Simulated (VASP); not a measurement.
Set up this calculation in VASP 6.6.1, as the native input.

* Task: single point
* Functional: LDA
* Potentials or basis: VASP PAW LDA potentials, release 64 (Si, O)
* Cutoff: 520 eV
* k mesh: 6 × 6 × 8
* Occupations: gaussian, width 0.02 eV
* Spin: no spin polarisation
* Dipole correction: no
* Further INCAR settings: ALGO = Normal; EDIFF = 1e-07; NBANDS = 25

The structure of SiO2 lies in POSCAR:

```
SiO2
1.0
   -2.3885848797      2.4146137571      3.7697606263
    2.3704856368     -2.3478870885      3.7159729780
    2.4211115729      2.3804137817     -3.7274496093
Si O
2 4
Direct
   -0.0307515946     -0.0022305666     -0.0007496808
    0.7266070421      0.2897720004      0.5390523173
    0.9500067252      0.6383290985      0.8484468233
    0.3664321211      0.2330867362      0.3625046623
    0.7375185214      0.1218099156      0.1393711296
    0.8822663358      0.0196771364      0.6449320950
```

These files were run (other wordings do the same):

INCAR

```
SYSTEM = SiO2
  ALGO = Normal
  EDIFF = 1E-7
  ENCUT = 520
  ISIF = 2
  ISMEAR = 0
  LASPH = .TRUE.
  LCHARG = .FALSE.
  LREAL = .FALSE.
  LWAVE = .FALSE.
  NBANDS = 25
  NELM = 60
  PREC = Accurate
  SIGMA = 0.02
```

KPOINTS

```
k-points
0
G
  6 6 8
  0 0 0
```

Potentials or basis: VASP PAW LDA potentials, release 64 (Si, O).

The run is started by

```bash
$ cat potpaw_LDA.64/Si/POTCAR potpaw_LDA.64/O/POTCAR > POTCAR
$ mpirun -np 1 vasp_std > vasp.out
```

Results of the run:

```yaml
Pressure: 5.6 GPa
Largest_force: 8.168 eV/Å
Band_gap_on_the_k_mesh: 5.43 eV
```

Caveat: the cell stands under pressure; forces of over 1 eV/Å act on the atoms, so gaps and moduli don't describe the material at rest.

It took 3.6 min on 1 thread of Intel(R) Xeon(R) 6975P-C (Granite Rapids), with other jobs on the host, peak memory 0.35 GiB.
